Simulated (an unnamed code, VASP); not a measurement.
Si: VASP beside the unnamed code

```
Si
1.0
     4.94677    0.00190    0.00049
     0.00693    5.39079   -0.00531
    -0.00047    0.00542    4.59134
Si
8
Direct
  0.24981 0.08567 0.25101
  0.25002 0.41427 0.74900
  0.25014 0.58548 0.24900
  0.25005 0.91446 0.75109
  0.74995 0.16430 0.25057
  0.74991 0.33580 0.75055
  0.75026 0.66430 0.24947
  0.74986 0.83573 0.74931
```

Change from the starting cell: cell x8, atoms moved at random (sigma 0.15 Å) and cell strained at random (1.5 %), then relaxed without symmetry.

Alike in both runs: functional PBE; k mesh 4 × 4 × 4; occupations gaussian, width 0.2 eV; no spin polarisation.

The unnamed code relaxed the structure, and its values are those at the end. VASP's run is a single point on that final structure, the one shown.

|  | VASP | unnamed code |
| --- | --- | --- |
| version | VASP 6.6.1 | unnamed code |
| potentials or method | VASP PAW PBE potentials, release 64 (Si) | scalar-relativistic, plane waves, PAW |
| plane-wave cutoff (eV) | 520 | 420 |
| valence electrons in the cell | 32 | 32 |

```tsv
	VASP	unnamed code	unnamed code less VASP
gap on the k mesh at the Fermi level (eV)	none	none	-
pressure (GPa)	-0.1	0.0	+0.06
rms of the force components (eV/Å)	0.006	0.006	0.0000
```

A gap of «none» marks a metal or a gap that the smearing closes.

Time and hardware:

|  | VASP | unnamed code |
| --- | --- | --- |
| wall time | not given | 154 s |
| run on | 1 core | 1 thread |
| processor | AMD EPYC 7R13 | Arm Neoverse V2 |
| launch command | `mpirun -np 1 vasp_std > vasp.out` | `dft run input.yaml --threads 1 --pin off --max-ram 2560MiB --backend cpu --events-out ev --progress --plain --runs-dir out` |

Each run was timed once on a host shared with other jobs, which can slow it. The unnamed code's time covers its whole relaxation, of 15 steps. The unnamed code was a development build. These times show the scale of the cost.
